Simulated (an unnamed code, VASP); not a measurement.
MgSe in VASP and in the unnamed code

```xyz
2
Lattice="0.0000 2.9550 2.9550 2.9550 0.0000 2.9550 2.9550 2.9550 0.0000" Properties=species:S:1:pos:R:3 pbc="T T T"
Mg    0.0000    0.0000    0.0000
Se    1.4775    1.4775    1.4775
```

Alike in both runs: task single point; functional LDA; k mesh 6 × 6 × 6; occupations gaussian, width 0.1 eV; no spin polarisation.

|  | VASP | unnamed code |
| --- | --- | --- |
| version | VASP 6.6.1 | unnamed code |
| potentials or method | VASP PAW LDA potentials, release 64 (Mg, Se), cutoff 600 eV | scalar-relativistic, plane waves, PAW |
| valence electrons in the cell | 8 | 26 |

|  | VASP | unnamed code | unnamed code less VASP |
| --- | --- | --- | --- |
| gap on the k mesh at the Fermi level (eV) | 2.48 | 2.46 | -0.018 |
| least direct gap on the mesh (eV) | 2.48 | 2.46 | -0.018 |
| pressure (GPa) | -1.1 | -0.9 | +0.15 |

LDA's correlation is that of Perdew and Zunger in VASP and of Perdew and Wang (1992) in the unnamed code. VASP's potentials hold 8 valence electrons a cell and the unnamed code's 26, so a difference there can come from the potentials and not from the codes.

Time and hardware:

|  | VASP | unnamed code |
| --- | --- | --- |
| wall time | not given | 1.1 s |
| run on | 1 core | 2 threads |
| processor | Intel Xeon Platinum 8488C (Sapphire Rapids) | Intel Xeon Platinum 8259CL (Skylake/Cascade Lake) |
| launch command | `mpirun -np 1 vasp_std > vasp.out` | `dft run input.yaml --threads 2 --pin off --max-ram 5120MiB --backend cpu --events-out ev --progress --plain --runs-dir out` |

Each time is that of a single run on a host shared with other jobs, which can slow it. A run may also have computed things that aren't shown. The unnamed code was a development build.
